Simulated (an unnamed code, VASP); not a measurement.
## Two plane-wave programs on Co3Si4Ni

```
CELL_PARAMETERS angstrom
3.13949 1.81259 2.57598
-3.13949 1.81259 2.57598
0.00000 -3.62518 2.57598
ATOMIC_POSITIONS crystal
Co 0.64376 0.14954 0.85552
Co 0.85552 0.64376 0.14954
Co 0.14954 0.85552 0.64376
Si 0.34456 0.84256 0.15240
Si 0.65872 0.65872 0.65872
Si 0.15240 0.34456 0.84256
Si 0.84256 0.15240 0.34456
Ni 0.35294 0.35294 0.35294
```

Alike in both runs: task single point; functional r2SCAN; k mesh 12 × 12 × 12; occupations gaussian, width 0.1 eV; no spin polarisation.

|  | VASP | unnamed code |
| --- | --- | --- |
| version | VASP 6.6.1 | unnamed code |
| potentials or method | VASP PAW PBE potentials, release 64 (Co, Si, Ni) | scalar-relativistic, plane waves, PAW |
| plane-wave cutoff (eV) | 520 | 500 |
| valence electrons in the cell | 53 | 85 |

```tsv
	VASP	unnamed code	unnamed code less VASP
gap on the k mesh at the Fermi level (eV)	none	none	-
pressure (GPa)	-7.3	-7.3	-0.02
traceless stress, the component that is largest in VASP (GPa)	-0.05	-0.07	-0.015
rms of the force components (eV/Å)	0.013	0.014	+0.0012
```

VASP's potentials were made for PBE, not for r2SCAN. Atom by atom the forces differ by 0.002 eV/Å (rms over components). A gap of «none» marks a metal or a gap that the smearing closes. VASP's potentials hold 53 valence electrons a cell and the unnamed code's 85, so a difference there can come from the potentials and not from the codes.

How long it took:

- unnamed code: 276 s of wall time on 4 threads of an Intel Xeon at 2.7 GHz, started by `dft run input.yaml --threads 4 --pin off --max-ram 8192MiB --backend cpu --events-out ev --progress --plain --runs-dir out`.

Each run was timed once on a host shared with other jobs, which can slow it. A run may also have computed things that aren't shown. The unnamed code was a development build. These times show the scale of the cost.
